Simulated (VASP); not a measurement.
# ZnS7 (Fm-3m) in VASP: further runs

The runs below take ZnS7 through relaxation of cell and atoms, single point, with PBE.

All numbers are computed with VASP 6.6.1; they aren't measurements. Logs are shortened: lines on timing, memory, paths and dates and some standing lists are left out, and cuts for length are marked.

### Step 1. The cell of the first run

The structure is cubic, space group Fm-3m (No. 225). The conventional cell has a = 8.820 Å, b = 8.820 Å, c = 8.820 Å, α = 90.00°, β = 90.00°, γ = 90.00°. Within 4.1 Å of Zn (site symmetry m-3m) lie 12 S at 3.12 Å. Within 4.1 Å of S (site symmetry mmm) lie 2 Zn at 3.12 Å and 10 S at 3.12 Å. Within 4.1 Å of S (site symmetry m-3m) lie 12 S at 3.12 Å.

### Step 2. Relaxation of cell and atoms, PBE

INCAR reads:

```
  ALGO = Normal
  EDIFF = 1E-7
  EDIFFG = -0.08
  ENCUT = 500
  GGA = PE
  GGA_COMPAT = False
  IBRION = 2
  ISIF = 3
  ISMEAR = 0
  LASPH = True
  LCHARG = False
  LREAL = False
  LWAVE = False
  NELM = 120
  NELMIN = 4
  NSW = 36
  PREC = Accurate
  SIGMA = 0.2
```

KPOINTS reads:

```
k-points
0
Gamma
  3 3 3
```

POSCAR reads:

```
ZnS7
1.0
    0.0000000000      4.4100000000      4.4100000000
    4.4100000000      0.0000000000      4.4100000000
    4.4100000000      4.4100000000      0.0000000000
Zn S
1 7
Direct
    0.0000000000      0.0000000000      0.0000000000
    0.0000000000      0.5000000000      0.5000000000
    0.5000000000      0.5000000000      0.0000000000
    0.5000000000      0.0000000000      0.5000000000
    0.5000000000      0.0000000000      0.0000000000
    0.0000000000      0.5000000000      0.0000000000
    0.5000000000      0.5000000000      0.5000000000
    0.0000000000      0.0000000000      0.5000000000
```

Potentials or basis: VASP PAW PBE potentials, release 64 (Zn, S).

Started as:

```bash
> cat potpaw_PBE.64/Zn/POTCAR potpaw_PBE.64/S/POTCAR > POTCAR
> mpirun -np 1 vasp_std > vasp.out
```

OUTCAR:

```text
EDIFF = 1E-7
   EDIFFG = -0.08
   ENCUT = 500
   GGA = PE
   IBRION = 2
   ISIF = 3
   ISMEAR = 0
   LASPH = True
   LREAL = False
   NELM = 120
   NELMIN = 4
   NSW = 36
   PREC = Accurate

 ion  position               nearest neighbor table
   1  0.000  0.000  0.000-
   2  0.000  0.500  0.500-
   3  0.500  0.500  0.000-
   4  0.500  0.000  0.500-
   5  0.500  0.000  0.000-
   6  0.000  0.500  0.000-
   7  0.500  0.500  0.500-
   8  0.000  0.000  0.500-

  LATTYP: Found a face centered cubic cell.
 ALAT       =     8.8200000000

  Lattice vectors:

 A1 = (   0.0000000000,   4.4100000000,   4.4100000000)
 A2 = (   4.4100000000,   0.0000000000,   4.4100000000)
 A3 = (   4.4100000000,   4.4100000000,   0.0000000000)

Analysis of symmetry for initial positions (statically):
=====================================================================
 Subroutine PRICEL returns:
 Original cell was already a primitive cell.

 Routine SETGRP: Setting up the symmetry group for a
 face centered cubic supercell.

 Subroutine GETGRP returns: Found 48 space group operations
 (whereof 48 operations were pure point group operations)
 out of a pool of 48 trial point group operations.

The static configuration has the point symmetry O_h .

Analysis of symmetry for dynamics (positions and initial velocities):
=====================================================================
 Subroutine PRICEL returns:
 Original cell was already a primitive cell.

 Routine SETGRP: Setting up the symmetry group for a
 face centered cubic supercell.

 Subroutine GETGRP returns: Found 48 space group operations
 (whereof 48 operations were pure point group operations)
 out of a pool of 48 trial point group operations.

The dynamic configuration has the point symmetry O_h .

 Subroutine INISYM returns: Found 48 space group operations
 (whereof 48 operations are pure point group operations),
 and found     1 'primitive' translations

----------------------------------------------------------------------------------------

                                     Primitive cell

  volume of cell :     171.5322

  direct lattice vectors                    reciprocal lattice vectors
     0.000000000  4.410000000  4.410000000    -0.113378685  0.113378685  0.113378685
     4.410000000  0.000000000  4.410000000     0.113378685 -0.113378685  0.113378685
     4.410000000  4.410000000  0.000000000     0.113378685  0.113378685 -0.113378685

  length of vectors
     6.236681810  6.236681810  6.236681810     0.196377643  0.196377643  0.196377643

  position of ions in fractional coordinates (direct lattice)
     0.000000000  0.000000000  0.000000000
     0.000000000  0.500000000  0.500000000
     0.500000000  0.500000000  0.000000000
     0.500000000  0.000000000  0.500000000
     0.500000000  0.000000000  0.000000000
     0.000000000  0.500000000  0.000000000
     0.500000000  0.500000000  0.500000000
     0.000000000  0.000000000  0.500000000

  ion indices of the primitive-cell ions
   primitive index   ion index
                 1           1
                 2           2
                 3           3
                 4           4
                 5           5
                 6           6
                 7           7
                 8           8

----------------------------------------------------------------------------------------

 KPOINTS: k-points

Automatic generation of k-mesh.
 Grid dimensions read from file:
 generate k-points for:    3    3    3

 Generating k-lattice:

  Cartesian coordinates                     Fractional coordinates (reciprocal lattice)
    -0.037792895  0.037792895  0.037792895     0.333333333  0.000000000  0.000000000
     0.037792895 -0.037792895  0.037792895     0.000000000  0.333333333  0.000000000
     0.037792895  0.037792895 -0.037792895     0.000000000  0.000000000  0.333333333

  Length of vectors
     0.065459214  0.065459214  0.065459214

  Shift w.r.t. Gamma in fractional coordinates (k-lattice)
     0.000000000  0.000000000  0.000000000

 Subroutine IBZKPT returns following result:
 ===========================================

 Found      4 irreducible k-points:

 Following reciprocal coordinates:
            Coordinates               Weight
  0.000000  0.000000  0.000000      1.000000
  0.333333  0.000000  0.000000      8.000000
  0.333333  0.333333  0.000000      6.000000
 -0.333333  0.333333  0.000000     12.000000
   k-points           NKPTS =      4   k-points in BZ     NKDIM =      4   number of bands    NBANDS=     32
   number of dos      NEDOS =    301   number of ions     NIONS =      8
   total plane-waves  NPLWV = 110592
   dimension x,y,z NGX =    48 NGY =   48 NGZ =   48
   dimension x,y,z NGXF=    96 NGYF=   96 NGZF=   96
   ions per type =               1   7
   NGX,Y,Z   is equivalent  to a cutoff of  12.79, 12.79, 12.79 a.u.
   NGXF,Y,Z  is equivalent  to a cutoff of  25.59, 25.59, 25.59 a.u.
 SYSTEM =  unknown system
   PREC   = accura    normal or accurate (medium, high low for compatibility)
   ISTART =      0    job   : 0-new  1-cont  2-samecut
   ICHARG =      2    charge: 1-file 2-atom 10-const
   ISPIN  =      1    spin polarized calculation?
   LNONCOLLINEAR =      F non collinear calculations
   LSORBIT =      F    spin-orbit coupling
   LASPH  =      T    aspherical Exc in radial PAW
   ENCUT  =  500.0 eV  36.75 Ry    6.06 a.u.  11.37 11.37 11.37*2*pi/ulx,y,z
   NELM   =    120;   NELMIN=  4; NELMDL= -5     # of ELM steps
   EDIFF  = 0.1E-06   stopping-criterion for ELM
   LREAL  =      F    real-space projection
   EDIFFG = -.8E-01   stopping-criterion for IOM
   NSW    =     36    number of steps for IOM
   IBRION =      2    ionic relax: 0-MD 1-quasi-New 2-CG
   NFREE  =      1    steps in history (QN), initial steepest desc. (CG)
   ISIF   =      3    stress and relaxation
   ISYM   =      2    0-nonsym 1-usesym 2-fastsym
   POTIM  = 0.5000    time-step for ionic-motion
   TEBEG  =    0.0;   TEEND  =   0.0 temperature during run
   PSTRESS=    0.0 pullay stress
   NELECT =      54.0000    total number of electrons
   NUPDOWN=      -1.0000    fix difference up-down
   EMIN   =  10.00;   EMAX   =-10.00  energy-range for DOS
   EFERMI =   0.00;   METHOD = LEGACY
   ISMEAR =     0;   SIGMA  =   0.20  broadening in eV -4-tet -1-fermi 0-gaus
   EFERMI_NEDOS =   21; number of points for ismear=-14 and -15
   IALGO  =     38    algorithm
   IMIX   =      4    mixing-type and parameters
     AMIX     =   0.40;   BMIX     =  1.00
     AMIX_MAG =   1.60;   BMIX_MAG =  1.00
  volume/ion in A,a.u.               =      21.44       144.69
  Fermi-wavevector in a.u.,A,eV,Ry     =   1.113673  2.104536 16.874849  1.240266
  Thomas-Fermi vector in A             =   2.250260
   LORBIT       =      0    0 simple, 1 ext, 2 COOP (PROOUT), +10 PAW based schemes
   GGA     = PE    functional components
   LHFCALC =     F    Hartree Fock is set to
   AEXX    =    0.0000 exact exchange contribution
   IVDW    =     0    specifies the selected vdW correction
   LEPSILON=     F    determine dielectric tensor
   LRPA    =     F    only Hartree local field effects (RPA)
 conjugate gradient relaxation of ions
 non-spin polarized calculation
 Gauss-broadening in eV      SIGMA  =   0.20
  energy-cutoff  :      500.00
  volume of cell :      171.53
 maximum number of plane-waves:      4368
 NGX is ok and might be reduce to    48

--------------------------------------- Ionic step        1  -------------------------------------------

 number of electron      53.9999983 magnetization

 Free energy of the ion-electron system (eV)
  ---------------------------------------------------
  ext. energy  EPLUGINS =         0.00000000
  ---------------------------------------------------
  free energy    TOTEN  =       -19.54749616 eV

  energy without entropy =      -19.32427499  energy(sigma->0) =      -19.43588557

 E-fermi :   3.2615     XC(G=0):  -9.7453

 val. band max:        3.1665745123   @ k =   0.0000   0.0000   0.0000
 cond. band min:       3.3113770758   @ k =   0.3333   0.0000   0.0000
 fundamental gap:      0.1448025635
 Fermi energy:         3.2615201072

 k-point     1 :       0.0000    0.0000    0.0000
  band No.  band energies     occupation
      1     -10.6813      2.00000
      2      -8.4819      2.00000
      3      -8.4819      2.00000
      4      -8.4819      2.00000
      5      -7.9951      2.00000
      6      -7.5962      2.00000
[... 24 lines left out ...]
     31       4.3487      0.00000
     32       4.9403      0.00000

 k-point     2 :       0.3333    0.0000    0.0000
  band No.  band energies     occupation
      1     -10.2702      2.00000
      2      -9.1609      2.00000
      3      -8.3118      2.00000
      4      -8.3118      2.00000
      5      -8.0871      2.00000
      6      -7.8794      2.00000
[... 149 lines left out ...]
 VOLUME and BASIS-vectors are now :
 -----------------------------------------------------------------------------
  energy-cutoff  :      500.00
  volume of cell :      138.93
      direct lattice vectors                 reciprocal lattice vectors
     0.000000000  4.110748006  4.110748006    -0.121632365  0.121632365  0.121632365
     4.110748006  0.000000000  4.110748006     0.121632365 -0.121632365  0.121632365
     4.110748006  4.110748006 -0.000000000     0.121632365  0.121632365 -0.121632365

 POSITION                                       TOTAL-FORCE (eV/Angst)
 -----------------------------------------------------------------------------------
      0.00000      0.00000      0.00000        -0.000000     -0.000000     -0.000000
      4.11075      2.05537      2.05537        -0.000000      0.000000     -0.000000
      6.16612      6.16612      4.11075         0.000000      0.000000      0.000000
      2.05537      4.11075      2.05537        -0.000000     -0.000000      0.000000
      4.11075      2.05537      6.16612        -0.000000      0.000000     -0.000000
      2.05537      0.00000      2.05537        -0.000000     -0.000000      0.000000
      4.11075      4.11075      4.11075        -0.000000     -0.000000     -0.000000
      6.16612      2.05537      4.11075         0.000000     -0.000000     -0.000000
 -----------------------------------------------------------------------------------
    total drift:                                0.000000     -0.000000     -0.000000

  FREE ENERGIE OF THE ION-ELECTRON SYSTEM (eV)
  ---------------------------------------------------
  free  energy   TOTEN  =       -21.0934047345 eV

  energy  without entropy=      -20.8966341522  energy(sigma->0) =      -20.99501944

--------------------------------------- Ionic step        3  -------------------------------------------

 number of electron      54.0000002 magnetization

 Free energy of the ion-electron system (eV)
  ---------------------------------------------------
  ext. energy  EPLUGINS =         0.00000000
  ---------------------------------------------------
  free energy    TOTEN  =       -21.15449393 eV

  energy without entropy =      -20.95020681  energy(sigma->0) =      -21.05235037

 E-fermi :   6.2951     XC(G=0): -10.9276

 val. band max:        6.2727636598   @ k =   0.3333   0.3333   0.0000
 cond. band min:       6.3564653664   @ k =   0.3333   0.0000   0.0000
 fundamental gap:      0.0837017066
 Fermi energy:         6.2950659210

 k-point     1 :       0.0000    0.0000    0.0000
  band No.  band energies     occupation
      1      -9.7182      2.00000
      2      -6.2337      2.00000
      3      -6.2337      2.00000
      4      -6.2337      2.00000
      5      -5.4756      2.00000
      6      -4.7329      2.00000
[... 24 lines left out ...]
     31       7.9768      0.00000
     32       8.8208      0.00000

 k-point     2 :       0.3333    0.0000    0.0000
  band No.  band energies     occupation
      1      -9.1385      2.00000
      2      -7.4681      2.00000
      3      -6.0016      2.00000
      4      -6.0016      2.00000
      5      -5.6815      2.00000
      6      -5.3002      2.00000
[... 99 lines left out ...]
  FORCE on cell =-STRESS in cart. coord.  units (eV):
  Direction    XX          YY          ZZ          XY          YZ          ZX
  --------------------------------------------------------------------------------------
  -------------------------------------------------------------------------------------
  Total       -0.2722959     -0.2722959     -0.2722959     -0.0000000      0.0000000      0.0000000
  in kB       -3.2758874     -3.2758874     -3.2758874     -0.0000000      0.0000000      0.0000000
  external PRESSURE =      -3.2758874 kB  Pullay stress =       0.0000000 kB

 VOLUME and BASIS-vectors are now :
 -----------------------------------------------------------------------------
  energy-cutoff  :      500.00
  volume of cell :      133.18
      direct lattice vectors                 reciprocal lattice vectors
     0.000000000  4.053195881  4.053195881    -0.123359446  0.123359446  0.123359446
     4.053195881  0.000000000  4.053195881     0.123359446 -0.123359446  0.123359446
     4.053195881  4.053195881 -0.000000000     0.123359446  0.123359446 -0.123359446

 POSITION                                       TOTAL-FORCE (eV/Angst)
 -----------------------------------------------------------------------------------
      0.00000      0.00000      0.00000         0.000000     -0.000000      0.000000
      4.05320      2.02660      2.02660        -0.000000     -0.000000      0.000000
      2.02660      2.02660      4.05320         0.000000     -0.000000      0.000000
      2.02660      4.05320      2.02660         0.000000      0.000000     -0.000000
      0.00000      2.02660      2.02660        -0.000000     -0.000000      0.000000
      2.02660      0.00000      2.02660         0.000000      0.000000     -0.000000
      4.05320      4.05320      4.05320         0.000000     -0.000000      0.000000
      2.02660      2.02660     -0.00000        -0.000000      0.000000     -0.000000
 -----------------------------------------------------------------------------------
    total drift:                                0.000000      0.000000     -0.000000

  FREE ENERGIE OF THE ION-ELECTRON SYSTEM (eV)
  ---------------------------------------------------
  free  energy   TOTEN  =       -21.1544939251 eV

  energy  without entropy=      -20.9502068068  energy(sigma->0) =      -21.05235037

 reached required accuracy - stopping structural energy minimisation
```

It took 2.8 min on 1 thread of Intel Xeon 8481C, shared host; peak memory 0.33 GiB.

What came out:

- Free energy: -21.1545 eV
- Relaxed volume: 16.65 Å³/atom
- Relaxed cell: a = 5.732 Å, b = 5.732 Å, c = 5.732 Å, α = 60.00°, β = 60.00°, γ = 60.00°
- Space group after relaxing (to 0.1 Å): Fm-3m (No. 225)
- Energy gained by relaxing: 200.9 meV/atom
- Ionic steps: 3
- Pressure after relaxing: -0.3 GPa
- Band gap on the k mesh: zero (bands 27 and 28 overlap by 1.62 eV)

Step by step:
```csv
step,energy change (eV),largest force (eV/Å),pressure (GPa),volume (Å³)
1,0.0000,0.0000,-10.51,171.53
2,-1.5459,0.0000,-2.99,138.93
3,-1.6070,0.0000,-0.33,133.18
```

Final structure:
```cif
data_structure
_symmetry_space_group_name_H-M 'P 1'
_symmetry_Int_Tables_number 1
_cell_length_a 5.7321
_cell_length_b 5.7321
_cell_length_c 5.7321
_cell_angle_alpha 60.000
_cell_angle_beta 60.000
_cell_angle_gamma 60.000
_cell_volume 133.18
loop_
_atom_site_label
_atom_site_type_symbol
_atom_site_fract_x
_atom_site_fract_y
_atom_site_fract_z
_atom_site_occupancy
Zn1 Zn 0.00000 0.00000 0.00000 1
S1 S 0.00000 0.50000 0.50000 1
S2 S 0.50000 0.50000 0.00000 1
S3 S 0.50000 0.00000 0.50000 1
S4 S 0.50000 0.00000 0.00000 1
S5 S 0.00000 0.50000 0.00000 1
S6 S 0.50000 0.50000 0.50000 1
S7 S 0.00000 0.00000 0.50000 1
```

Caveat: the k points lie up to 0.45 Å⁻¹ apart in the final cell, too coarse for converged energies and pressures of a metal; the volume moved by over 15 % at a fixed basis, so the end points are rough.

(Part 1 of 2 ends here.)

The gap in the log of VASP goes by the Fermi energy; the results here count the filled bands.